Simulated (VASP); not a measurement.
# Nd3Si2I (P-3m1) in VASP: a series of runs, part 2 of 2

VASP 6.6.1.

## 3. Relaxation of shape and atoms at fixed volume, PBE (31.95 Å³/atom)

This run uses another cell than the first one, of 31.95 Å³/atom.

INCAR reads:

```
SYSTEM = Nd3Si2I
PREC = Accurate
ENCUT = 500
EDIFF = 1E-7
ISMEAR = 0
SIGMA = 0.1
LREAL = .False.
LASPH = .True.
NELM = 200
ALGO = Normal
ISIF = 4
LWAVE = .False.
LCHARG = .False.
GGA = PE
IBRION = 2
NSW = 50
EDIFFG = -0.01
GGA_COMPAT = .False.
NELMIN = 4
LMAXMIX = 6
```

KPOINTS reads:

```
regular mesh
0
Gamma
  12 12 4
  0 0 0
```

POSCAR reads:

```
Nd3Si2I
1.0
    4.3929993416      0.0000000000      0.0000000000
   -2.1964996708      3.8044490286      0.0000000000
    0.0000000000      0.0000000000     11.4716571855
Nd Si I
3 2 1
Direct
    0.3333333333      0.6666666667      0.2117268647
    0.0000000000      0.0000000000      0.5000000000
    0.6666666667      0.3333333333      0.7882731353
    0.3333333333      0.6666666667      0.6576299202
    0.6666666667      0.3333333333      0.3423700798
    0.0000000000      0.0000000000      0.0000000000
```

Potentials or basis: VASP PAW PBE potentials, release 64 (Nd_3, Si, I), 4f in core.

Started as:

```
$ cat potpaw_PBE.64/Nd_3/POTCAR potpaw_PBE.64/Si/POTCAR potpaw_PBE.64/I/POTCAR > POTCAR
$ mpirun -np 1 vasp_std > vasp.out
```

OUTCAR:

```text
SYSTEM = Nd3Si2I
   PREC = Accurate
   ENCUT = 500
   EDIFF = 1E-7
   ISMEAR = 0
   LREAL = .False.
   LASPH = .True.
   NELM = 200
   ISIF = 4
   GGA = PE
   IBRION = 2
   NSW = 50
   EDIFFG = -0.01
   NELMIN = 4

 ion  position               nearest neighbor table
   1  0.333  0.667  0.212-   5 2.95   5 2.95   5 2.95   6 3.51   6 3.51   6 3.51
   2  0.000  0.000  0.500-   4 3.11   5 3.11   4 3.11   5 3.11   5 3.11   4 3.11
   3  0.667  0.333  0.788-   4 2.95   4 2.95   4 2.95   6 3.51   6 3.51   6 3.51
   4  0.333  0.667  0.658-   3 2.95   3 2.95   3 2.95   2 3.11   2 3.11   2 3.11
   5  0.667  0.333  0.342-   1 2.95   1 2.95   1 2.95   2 3.11   2 3.11   2 3.11
   6  0.000  0.000  0.000-   1 3.51   3 3.51   1 3.51   3 3.51   3 3.51   1 3.51

  LATTYP: Found a hexagonal cell.
 ALAT       =     4.3929993416
 C/A-ratio  =     2.6113496255

  Lattice vectors:

 A1 = (   4.3929993416,   0.0000000000,   0.0000000000)
 A2 = (  -2.1964996708,   3.8044490286,   0.0000000000)
 A3 = (   0.0000000000,   0.0000000000,  11.4716571855)

Analysis of symmetry for initial positions (statically):
=====================================================================
[... 187 lines left out ...]
  --------------------------------------------------------------------------------------
  -------------------------------------------------------------------------------------
  Total       -2.7925367     -2.7925367     -2.7568103      0.0000000      0.0000000     -0.0000000
  in kB      -23.3362140    -23.3362140    -23.0376618      0.0000000      0.0000000     -0.0000000
  external PRESSURE =     -23.2366966 kB  Pullay stress =       0.0000000 kB
[... 227 lines left out ...]
--------------------------------------- Ionic step        7  -------------------------------------------

 number of electron      48.0000000 magnetization

 Free energy of the ion-electron system (eV)
  ---------------------------------------------------
  ext. energy  EPLUGINS =         0.00000000
  ---------------------------------------------------
  free energy    TOTEN  =       -31.32987988 eV

  energy without entropy =      -31.31994819  energy(sigma->0) =      -31.32491403

 E-fermi :   3.7897     XC(G=0):  -9.1880

 val. band max:        3.7834773237   @ k =   0.0000   0.4167   0.2500
 cond. band min:       3.7919286358   @ k =   0.0833   0.0000   0.0000
 fundamental gap:      0.0084513120
 Fermi energy:         3.7896526952

 k-point     1 :       0.0000    0.0000    0.0000
  band No.  band energies     occupation
      1     -34.2137      2.00000
      2     -34.2133      2.00000
      3     -33.4751      2.00000
      4     -15.4614      2.00000
      5     -15.4459      2.00000
      6     -15.2412      2.00000
[... 733 lines left out ...]
     27       5.3932      0.00000
     28       5.5346      0.00000

 [... further k-points ...]

------------------------ aborting loop because EDIFF is reached ----------------------------------------

  FORCE on cell =-STRESS in cart. coord.  units (eV):
  Direction    XX          YY          ZZ          XY          YZ          ZX
  --------------------------------------------------------------------------------------
  -------------------------------------------------------------------------------------
  Total       -2.3734702     -2.3734702     -2.4484893      0.0000000     -0.0000000      0.0000000
  in kB      -19.8342275    -19.8342275    -20.4611348      0.0000000     -0.0000000      0.0000000
  external PRESSURE =     -20.0431966 kB  Pullay stress =       0.0000000 kB
[... 21 lines left out ...]
  FREE ENERGIE OF THE ION-ELECTRON SYSTEM (eV)
  ---------------------------------------------------
  free  energy   TOTEN  =       -31.3298798780 eV

  energy  without entropy=      -31.3199481858  energy(sigma->0) =      -31.32491403

 reached required accuracy - stopping structural energy minimisation
```

Run time: 13 min. Hardware: 1 thread of AMD EPYC 9R45 (Zen 5), shared host; peak memory 0.49 GiB.

What came out:

```
Free energy                  : -31.3299 eV
Energy gained by relaxing    : 0.9 meV/atom
Ionic steps                  : 7
Pressure after relaxing      : -2.0 GPa
Largest force after relaxing : 0.008 eV/Å
Band gap on the k mesh       : zero (bands 24 and 25 overlap by 0.12 eV)
```

Forces on the atoms (eV/Å):
```
Nd   0.000  0.000  0.003
Nd   0.000  0.000  0.000
Nd   0.000  0.000 -0.003
Si   0.000  0.000 -0.008
Si   0.000  0.000  0.008
I    0.000  0.000  0.000
```

The path:
```csv
step,energy change (eV),largest force (eV/Å),pressure (GPa),volume (Å³)
1,0.0000,0.1768,-2.32,191.73
2,-0.0028,0.1120,-2.22,191.73
3,-0.0043,0.0427,-2.08,191.73
4,-0.0043,0.0485,-2.06,191.73
5,-0.0047,0.0406,-2.05,191.73
6,-0.0053,0.0168,-2.02,191.73
7,-0.0053,0.0076,-2.00,191.73
```

Final structure:
```
Nd Si I
1.0
     4.38432    0.00000    0.00000
    -2.19216    3.79693    0.00000
     0.00000    0.00000   11.51713
Nd Si I
3 2 1
Direct
  0.33333 0.66667 0.21448
  0.00000 0.00000 0.50000
  0.66667 0.33333 0.78552
  0.33333 0.66667 0.65721
  0.66667 0.33333 0.34279
  0.00000 0.00000 0.00000
```

Caveat: spin-orbit coupling is left out, which moves the levels of the heavy elements; the 4f electrons are frozen in the core, so they carry no moment and show no levels; the run has no spin polarisation.

The gap in the log of VASP goes by the Fermi energy; the results here count the filled bands.